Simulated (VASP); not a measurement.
# AlGaAs2 (R3m) in VASP: single point with PBEsol

Aim: the single point of AlGaAs2 with PBEsol.

Everything below comes from runs of VASP 6.6.1. Logs are shortened: lines on timing, memory, paths and dates and some standing lists are left out, and cuts for length are marked.

## Step 1: The cell of the first run

It takes space group R3m (No. 160, trigonal). Conventional cell: a = 4.009 Å, b = 4.009 Å, c = 19.633 Å, α = 90.00°, β = 90.00°, γ = 120.00°. Within 3.2 Å of Al (site symmetry 3m) lie 4 As at 2.45 to 2.46 Å. Ga (site symmetry 3m) has 4 As at 2.45 to 2.46 Å within 3.2 Å. As (site symmetry 3m) has 3 Ga at 2.46 Å and 1 Al at 2.46 Å within 3.2 Å. As (site symmetry 3m) has 3 Al at 2.45 Å and 1 Ga at 2.45 Å within 3.2 Å.

## Step 2: Single point, PBEsol

Contents of INCAR:

```
ALGO = Normal
EDIFF = 1E-6
ENCUT = 520
GGA = PS
ISIF = 2
ISMEAR = 0
LASPH = True
LCHARG = False
LREAL = False
LWAVE = False
NBANDS = 21
NELM = 100
PREC = Accurate
SIGMA = 0.02
```

Contents of KPOINTS:

```
k-points
0
Gamma
  12 12 12
```

Contents of POSCAR:

```
AlGaAs2
1.0
    2.0042694191      1.1571654886      6.5443087515
   -2.0042694191      1.1571654886      6.5443087515
    0.0000000000     -2.3143309773      6.5443087515
Al Ga As
1 1 2
Direct
    0.9997717126      0.9997717126      0.9997717126
    0.5001340215      0.5001340215      0.5001340215
    0.1250009008      0.1250009008      0.1250009008
    0.6250943651      0.6250943651      0.6250943651
```

Potentials or basis: VASP PAW PBE potentials, release 64 (Al, Ga_d, As).

Started as:

```bash
$ cat potpaw_PBE.64/Al/POTCAR potpaw_PBE.64/Ga_d/POTCAR potpaw_PBE.64/As/POTCAR > POTCAR
$ mpirun -np 1 vasp_std > vasp.out
```

OUTCAR:

```text
EDIFF = 1E-6
   ENCUT = 520
   GGA = PS
   ISIF = 2
   ISMEAR = 0
   LASPH = True
   LREAL = False
   NELM = 100
   PREC = Accurate

 ion  position               nearest neighbor table
   1  1.000  1.000  1.000-   4 2.45   4 2.45   4 2.45   3 2.46
   2  0.500  0.500  0.500-   4 2.45   3 2.46   3 2.46   3 2.46
   3  0.125  0.125  0.125-   2 2.46   2 2.46   2 2.46   1 2.46
   4  0.625  0.625  0.625-   1 2.45   1 2.45   1 2.45   2 2.45

  LATTYP: Found a trigonal (rhomboedric) cell.
 ALAT       =     6.9414771416
 COS(alpha) =     0.8332605364

  Lattice vectors:

 A1 = (   2.0042694191,   1.1571654886,   6.5443087515)
 A2 = (  -2.0042694191,   1.1571654886,   6.5443087515)
 A3 = (   0.0000000000,  -2.3143309773,   6.5443087515)

Analysis of symmetry for initial positions (statically):
=====================================================================
 Subroutine PRICEL returns:
 Original cell was already a primitive cell.

 Routine SETGRP: Setting up the symmetry group for a
 trigonal (rhombohedral) supercell.

 Subroutine GETGRP returns: Found  6 space group operations
 (whereof  6 operations were pure point group operations)
 out of a pool of 12 trial point group operations.

The static configuration has the point symmetry C_3v.

Analysis of symmetry for dynamics (positions and initial velocities):
=====================================================================
 Subroutine PRICEL returns:
 Original cell was already a primitive cell.

 Routine SETGRP: Setting up the symmetry group for a
 trigonal (rhombohedral) supercell.

 Subroutine GETGRP returns: Found  6 space group operations
 (whereof  6 operations were pure point group operations)
 out of a pool of 12 trial point group operations.

The dynamic configuration has the point symmetry C_3v.

 Subroutine INISYM returns: Found  6 space group operations
 (whereof  6 operations are pure point group operations),
 and found     1 'primitive' translations

----------------------------------------------------------------------------------------

                                     Primitive cell

  volume of cell :      91.0682

  direct lattice vectors                    reciprocal lattice vectors
     2.004269419  1.157165489  6.544308752     0.249467459  0.144030105  0.050934842
    -2.004269419  1.157165489  6.544308752    -0.249467459  0.144030105  0.050934842
     0.000000000 -2.314330977  6.544308752     0.000000000 -0.288060210  0.050934842

  length of vectors
     6.941477142  6.941477142  6.941477142     0.292528704  0.292528704  0.292528704

  position of ions in fractional coordinates (direct lattice)
     0.999771713  0.999771713  0.999771713
     0.500134022  0.500134022  0.500134022
     0.125000901  0.125000901  0.125000901
     0.625094365  0.625094365  0.625094365

  ion indices of the primitive-cell ions
   primitive index   ion index
                 1           1
                 2           2
                 3           3
                 4           4

----------------------------------------------------------------------------------------

 KPOINTS: k-points

Automatic generation of k-mesh.
 Grid dimensions read from file:
 generate k-points for:   12   12   12

 Generating k-lattice:

  Cartesian coordinates                     Fractional coordinates (reciprocal lattice)
     0.020788955  0.012002509  0.004244570     0.083333333  0.000000000 -0.000000000
    -0.020788955  0.012002509  0.004244570     0.000000000  0.083333333 -0.000000000
     0.000000000 -0.024005017  0.004244570     0.000000000  0.000000000  0.083333333

  Length of vectors
     0.024377392  0.024377392  0.024377392

  Shift w.r.t. Gamma in fractional coordinates (k-lattice)
     0.000000000  0.000000000  0.000000000

 Subroutine IBZKPT returns following result:
 ===========================================

 Found    189 irreducible k-points:

 Following reciprocal coordinates:
            Coordinates               Weight
  0.000000  0.000000  0.000000      1.000000
  0.083333  0.000000  0.000000      6.000000
  0.166667  0.000000  0.000000      6.000000
  0.250000  0.000000  0.000000      6.000000
  0.333333  0.000000  0.000000      6.000000
  0.416667  0.000000  0.000000      6.000000
[... 16 lines left out ...]
  0.500000  0.166667  0.000000     12.000000
 -0.416667  0.166667  0.000000     12.000000
 [... further k-points ...]
   k-points           NKPTS =    189   k-points in BZ     NKDIM =    189   number of bands    NBANDS=     21
   number of dos      NEDOS =    301   number of ions     NIONS =      4
   total plane-waves  NPLWV = 157464
   dimension x,y,z NGX =    54 NGY =   54 NGZ =   54
   dimension x,y,z NGXF=   108 NGYF=  108 NGZF=  108
   ions per type =               1   1   2
   NGX,Y,Z   is equivalent  to a cutoff of  12.93, 12.93, 12.93 a.u.
   NGXF,Y,Z  is equivalent  to a cutoff of  25.87, 25.87, 25.87 a.u.
 SYSTEM =  unknown system
   PREC   = accura    normal or accurate (medium, high low for compatibility)
   ISTART =      0    job   : 0-new  1-cont  2-samecut
   ICHARG =      2    charge: 1-file 2-atom 10-const
   ISPIN  =      1    spin polarized calculation?
   LNONCOLLINEAR =      F non collinear calculations
   LSORBIT =      F    spin-orbit coupling
   LASPH  =      T    aspherical Exc in radial PAW
   ENCUT  =  520.0 eV  38.22 Ry    6.18 a.u.  12.91 12.91 12.91*2*pi/ulx,y,z
   NELM   =    100;   NELMIN=  2; NELMDL= -5     # of ELM steps
   EDIFF  = 0.1E-05   stopping-criterion for ELM
   LREAL  =      F    real-space projection
   EDIFFG = 0.1E-04   stopping-criterion for IOM
   NSW    =      0    number of steps for IOM
   IBRION =     -1    ionic relax: 0-MD 1-quasi-New 2-CG
   NFREE  =      0    steps in history (QN), initial steepest desc. (CG)
   ISIF   =      2    stress and relaxation
   ISYM   =      2    0-nonsym 1-usesym 2-fastsym
   POTIM  = 0.5000    time-step for ionic-motion
   TEBEG  =    0.0;   TEEND  =   0.0 temperature during run
   PSTRESS=    0.0 pullay stress
   NELECT =      26.0000    total number of electrons
   NUPDOWN=      -1.0000    fix difference up-down
   EMIN   =  10.00;   EMAX   =-10.00  energy-range for DOS
   EFERMI =   0.00;   METHOD = LEGACY
   ISMEAR =     0;   SIGMA  =   0.02  broadening in eV -4-tet -1-fermi 0-gaus
   EFERMI_NEDOS =   21; number of points for ismear=-14 and -15
   IALGO  =     38    algorithm
   IMIX   =      4    mixing-type and parameters
     AMIX     =   0.40;   BMIX     =  1.00
     AMIX_MAG =   1.60;   BMIX_MAG =  1.00
  volume/ion in A,a.u.               =      22.77       153.64
  Fermi-wavevector in a.u.,A,eV,Ry     =   1.077979  2.037085 15.810505  1.162039
  Thomas-Fermi vector in A             =   2.213906
   LORBIT       =      0    0 simple, 1 ext, 2 COOP (PROOUT), +10 PAW based schemes
   GGA     = PS    functional components
   LHFCALC =     F    Hartree Fock is set to
   AEXX    =    0.0000 exact exchange contribution
   IVDW    =     0    specifies the selected vdW correction
   LEPSILON=     F    determine dielectric tensor
   LRPA    =     F    only Hartree local field effects (RPA)
 non-spin polarized calculation
 Gauss-broadening in eV      SIGMA  =   0.02
  energy-cutoff  :      520.00
  volume of cell :       91.07
 maximum number of plane-waves:      2478
 NGX is ok and might be reduce to    54
   NGX = 25   NGY = 25   NGZ = 25

 number of electron      26.0000001 magnetization

 Free energy of the ion-electron system (eV)
  ---------------------------------------------------
  ext. energy  EPLUGINS =         0.00000000
  ---------------------------------------------------
  free energy    TOTEN  =       -19.14531916 eV

  energy without entropy =      -19.14531916  energy(sigma->0) =      -19.14531916

 E-fermi :   3.8926     XC(G=0):  -9.4598

 val. band max:        3.7557322349   @ k =   0.0000   0.0000   0.0000
 cond. band min:       4.5805687660   @ k =   0.0000   0.0000   0.0000
 fundamental gap:      0.8248365311
 Fermi energy:         3.8926176268

 k-point     1 :       0.0000    0.0000    0.0000
  band No.  band energies     occupation
      1     -10.8537      2.00000
      2     -10.8030      2.00000
      3     -10.8030      2.00000
      4     -10.7370      2.00000
      5     -10.7370      2.00000
      6      -8.5474      2.00000
[... 13 lines left out ...]
     20       8.3388      0.00000
     21      11.3202      0.00000

 k-point     2 :       0.0833    0.0000    0.0000
  band No.  band energies     occupation
      1     -10.8538      2.00000
      2     -10.8052      2.00000
      3     -10.8012      2.00000
      4     -10.7380      2.00000
      5     -10.7369      2.00000
      6      -8.4780      2.00000
[... 13 lines left out ...]
     20       8.5818      0.00000
     21      11.6427      0.00000

 k-point     3 :       0.1667    0.0000    0.0000
  band No.  band energies     occupation
      1     -10.8558      2.00000
      2     -10.8094      2.00000
      3     -10.7963      2.00000
      4     -10.7406      2.00000
      5     -10.7363      2.00000
      6      -8.2744      2.00000
[... 13 lines left out ...]
     20       9.2456      0.00000
     21      11.3818      0.00000

 k-point     4 :       0.2500    0.0000    0.0000
  band No.  band energies     occupation
      1     -10.8623      2.00000
      2     -10.8108      2.00000
      3     -10.7902      2.00000
      4     -10.7439      2.00000
      5     -10.7350      2.00000
      6      -7.9512      2.00000
[... 13 lines left out ...]
     20      10.1680      0.00000
     21      10.8931      0.00000

 k-point     5 :       0.3333    0.0000    0.0000
  band No.  band energies     occupation
      1     -10.8716      2.00000
      2     -10.8090      2.00000
      3     -10.7847      2.00000
      4     -10.7469      2.00000
      5     -10.7329      2.00000
      6      -7.5375      2.00000
[... 13 lines left out ...]
     20      10.9647      0.00000
     21      11.1784      0.00000

 k-point     6 :       0.4167    0.0000    0.0000
  band No.  band energies     occupation
      1     -10.8794      2.00000
      2     -10.8067      2.00000
      3     -10.7812      2.00000
      4     -10.7490      2.00000
      5     -10.7309      2.00000
      6      -7.0894      2.00000
[... 13 lines left out ...]
     20      10.6106      0.00000
     21      11.0405      0.00000

 k-point     7 :       0.5000    0.0000    0.0000
  band No.  band energies     occupation
      1     -10.8823      2.00000
      2     -10.8057      2.00000
      3     -10.7800      2.00000
      4     -10.7498      2.00000
      5     -10.7300      2.00000
      6      -6.7584      2.00000
[... 13 lines left out ...]
     20      10.3703      0.00000
     21      10.9121      0.00000
[... 291 lines left out ...]
      1     -10.8592      2.00000
      2     -10.8111      2.00000
      3     -10.7924      2.00000
      4     -10.7424      2.00000
      5     -10.7358      2.00000
      6      -8.0474      2.00000
[... 13 lines left out ...]
     20       9.8154      0.00000
     21      10.5715      0.00000

 k-point    21 :       0.3333    0.1667    0.0000
  band No.  band energies     occupation
      1     -10.8650      2.00000
      2     -10.8113      2.00000
      3     -10.7879      2.00000
      4     -10.7443      2.00000
      5     -10.7353      2.00000
      6      -7.7297      2.00000
[... 13 lines left out ...]
     20       9.4178      0.00000
     21      11.5881      0.00000

 k-point    22 :       0.4167    0.1667   -0.0000
  band No.  band energies     occupation
      1     -10.8719      2.00000
      2     -10.8095      2.00000
      3     -10.7844      2.00000
      4     -10.7458      2.00000
      5     -10.7345      2.00000
      6      -7.3303      2.00000
[... 13 lines left out ...]
     20      10.3543      0.00000
     21      11.4087      0.00000

 k-point    23 :       0.5000    0.1667    0.0000
  band No.  band energies     occupation
      1     -10.8774      2.00000
      2     -10.8074      2.00000
      3     -10.7825      2.00000
      4     -10.7468      2.00000
      5     -10.7338      2.00000
      6      -6.9076      2.00000
[... 13 lines left out ...]
     20      11.0518      0.00000
     21      11.4984      0.00000

 k-point    24 :      -0.4167    0.1667    0.0000
  band No.  band energies     occupation
      1     -10.8794      2.00000
      2     -10.8067      2.00000
      3     -10.7819      2.00000
      4     -10.7471      2.00000
      5     -10.7334      2.00000
      6      -6.6876      2.00000
[... 13 lines left out ...]
     20      11.2199      0.00000
     21      12.1863      0.00000

 [... further k-points ...]
[... 5 lines left out ...]
  --------------------------------------------------------------------------------------
  -------------------------------------------------------------------------------------
  Total        0.1045623      0.1045623      0.1108833      0.0000000     -0.0000000      0.0000000
  in kB        1.8395812      1.8395812      1.9507877      0.0000000     -0.0000000      0.0000000
  external PRESSURE =       1.8766501 kB  Pullay stress =       0.0000000 kB

 VOLUME and BASIS-vectors are now :
 -----------------------------------------------------------------------------
  energy-cutoff  :      520.00
  volume of cell :       91.07
      direct lattice vectors                 reciprocal lattice vectors
     2.004269419  1.157165489  6.544308752     0.249467459  0.144030105  0.050934842
    -2.004269419  1.157165489  6.544308752    -0.249467459  0.144030105  0.050934842
     0.000000000 -2.314330977  6.544308752     0.000000000 -0.288060210  0.050934842

 POSITION                                       TOTAL-FORCE (eV/Angst)
 -----------------------------------------------------------------------------------
      0.00000     -0.00000     19.62844         0.000000      0.000000     -0.002369
      0.00000     -0.00000      9.81909         0.000000     -0.000000      0.001751
      0.00000     -0.00000      2.45413         0.000000     -0.000000      0.004972
      0.00000     -0.00000     12.27243         0.000000      0.000000     -0.004354
 -----------------------------------------------------------------------------------
    total drift:                                0.000000      0.000000      0.000220

  FREE ENERGIE OF THE ION-ELECTRON SYSTEM (eV)
  ---------------------------------------------------
  free  energy   TOTEN  =       -19.1453191632 eV

  energy  without entropy=      -19.1453191632  energy(sigma->0) =      -19.14531916
```

It took 20 min on 1 thread of Intel Xeon Platinum 8259CL at 2.50GHz (Skylake/Cascade Lake), shared host; peak memory 0.68 GiB.

Results:

```yaml
Free_energy: -19.1453 eV
Pressure: 0.2 GPa
Largest_force: 0.005 eV/Å
Band_gap_on_the_k_mesh: 0.82 eV
```

Forces on the atoms (eV/Å):
```
Al   0.000  0.000 -0.002
Ga   0.000  0.000  0.002
As   0.000  0.000  0.005
As   0.000  0.000 -0.004
```

Caveat: the PAW data sets were made with another functional, which shifts forces and pressure a little. A k mesh can miss the band edges.
